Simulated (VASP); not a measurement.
Here is a VASP 6.6.1 calculation.

Contents of INCAR:

```
SYSTEM = Te2W
PREC = Accurate
ENCUT = 400
EDIFF = 1E-6
ISMEAR = 0
SIGMA = 0.04
LREAL = .False.
LASPH = .True.
NELM = 120
ALGO = Normal
ISIF = 2
LWAVE = .False.
LCHARG = .True.
LDIPOL = .True.
IDIPOL = 3
DIPOL = 0.5 0.5 0.406
GGA = PS
IVDW = 12
LELF = .True.
LVHAR = .True.
LVACPOTAV = .True.
NBANDS = 20
GGA_COMPAT = .False.
NELMDL = -8
```

KPOINTS

```
regular mesh
0
Gamma
  12 12 1
  0 0 0
```

The input POSCAR:

```
Te2W
1.0
    3.4842955108      0.0000000000      0.0000000000
   -1.7421477554      3.0174884267      0.0000000000
    0.0000000000      0.0000000000     23.2400000000
Te W
2 1
Direct
    0.6666666667      0.3333333333      0.3284881088
    0.6666666667      0.3333333333      0.4843522002
    0.3333333333      0.6666666667      0.4062171800
```

Potentials or basis: VASP PAW PBE potentials, release 64 (Te, W_sv).

Launch:

```bash
$ cat potpaw_PBE.64/Te/POTCAR potpaw_PBE.64/W_sv/POTCAR > POTCAR
$ mpirun -np 1 vasp_std > vasp.out
```

Question: Estimate the dispersion energy per atom.

Answer: -0.354 eV.

Question: Estimate the band gap on the k mesh.

Answer: 1.23 eV, direct.

Question: Predict the largest force.

Answer: 0.116 eV/Å.

Forces in eV/Å, atoms in the order of the input:
```
Te   0.000  0.000 -0.077
Te   0.000  0.000 -0.039
W    0.000  0.000  0.116
```

Caveat: the PAW data sets were made with another functional, which shifts forces and pressure a little; spin-orbit coupling is left out, which moves the levels of the heavy elements.

Timing: the PBEsol+D3(BJ) single point behind this (3 atoms in its input) took 96 s of wall time on one MPI rank of Intel Xeon Platinum 8488C (Sapphire Rapids). The host was shared with other jobs, which can slow a run.
